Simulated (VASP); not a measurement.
Wanted: the native input for a VASP 6.6.1 run.

```
Task                   : single point
Functional             : PBE
Potentials or basis    : VASP PAW PBE potentials, release 64 (Sn_d, Se)
Cutoff                 : 520 eV
k mesh                 : 6 × 6 × 10
Occupations            : gaussian, width 0.1 eV
Spin                   : no spin polarisation
Dipole correction      : no
Further INCAR settings : ALGO = Fast; EDIFF = 1e-06; NBANDS = 31
```

The structure of SnSe5 lies in POSCAR:

```
SnSe5
1.0
    6.4726274224      0.0000000000      0.0000000000
   -3.2363137112      5.6054597770      0.0000000000
    0.0000000000      0.0000000000      3.9135632187
Sn Se
1 5
Direct
    0.0000000000      0.0000000000      0.0000000000
    0.6503511858      0.0000000000      0.5000000000
    0.6666666667      0.3333333333      0.0000000000
    0.3496488142      0.3496488142      0.5000000000
    0.0000000000      0.6503511858      0.5000000000
    0.3333333333      0.6666666667      0.0000000000
```

The cell was generated, and may not be a known phase.

The input as run:

INCAR

```
SYSTEM = SnSe5
ALGO = Fast
EDIFF = 1E-6
ENCUT = 520
GGA = PE
ISIF = 2
ISMEAR = 0
LASPH = .True.
LCHARG = .False.
LREAL = .False.
LWAVE = .False.
NBANDS = 31
NELM = 100
PREC = Accurate
SIGMA = 0.1
```

KPOINTS

```
k-points
0
Gamma
  6 6 10
  0 0 0
```

Potentials or basis: VASP PAW PBE potentials, release 64 (Sn_d, Se).

Command:

```bash
$ cat potpaw_PBE.64/Sn_d/POTCAR potpaw_PBE.64/Se/POTCAR > POTCAR
$ mpirun -np 1 vasp_std > vasp.out
```

It gave:

* Pressure: 0.0 GPa
* Band gap on the k mesh: zero (bands 22 and 23 overlap by 0.63 eV)

Caveat: semilocal functionals underestimate gaps, and a narrow one can read as zero; spin-orbit coupling is left out, which moves the levels of the heavy elements.

Wall time 110 s on 1 thread of Oxide Virtual Turin-like Processor, on a shared host, peak memory 0.3 GiB.
